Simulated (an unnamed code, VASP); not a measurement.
## Two plane-wave programs on Si

```
CELL_PARAMETERS angstrom
3.96000 -2.37930 0.00000
3.96000 2.37930 0.00000
0.00000 0.00000 4.87818
ATOMIC_POSITIONS crystal
Si 0.82916 0.17084 0.32381
Si 0.67084 0.32916 0.82381
Si 0.17084 0.82916 0.67619
Si 0.32916 0.67084 0.17619
Si 0.21748 0.21748 0.00000
Si 0.28252 0.28252 0.50000
Si 0.78252 0.78252 0.00000
Si 0.71748 0.71748 0.50000
```

Change from the starting cell: z stretched by +3 %, ions relaxed.

Alike in both runs: functional PBE; k mesh 12 × 12 × 10; occupations fermi-dirac, width 0.05 eV; no spin polarisation.

The unnamed code relaxed the structure, and its values are those at the end. VASP's run is a single point on that final structure, the one shown.

```csv
,VASP,unnamed code
version,VASP 6.6.1,unnamed code
potentials or method,"VASP PAW PBE potentials, release 64 (Si)","plane-wave PAW, scalar-relativistic"
plane-wave cutoff (eV),520,420
valence electrons in the cell,32,32
```

```csv
,VASP,unnamed code,unnamed code less VASP
rms of the force components (eV/Å),0.004,0.004,+0.0002
```

The unnamed code's warnings: stress scf threshold loose.

Time and hardware:

|  | unnamed code | VASP |
| --- | --- | --- |
| wall time | 225 s | not given |
| run on | 1 thread | 2 cores (one MPI rank each) |
| processor | Intel Xeon at 2.5 GHz (Skylake/Cascade Lake) | Intel Xeon Platinum 8488C (Sapphire Rapids) |
| launch command | `dft run input.yaml --threads 1 --pin off --max-ram 3072MiB --backend cpu --events-out ev --progress --plain --runs-dir out` | `mpirun -np 2 vasp_std > vasp.out` |

Each time is that of a single run on a host shared with other jobs, which can slow it. The unnamed code's time covers its whole relaxation, of 4 steps. The unnamed code was a development build. These times show the scale of the cost.
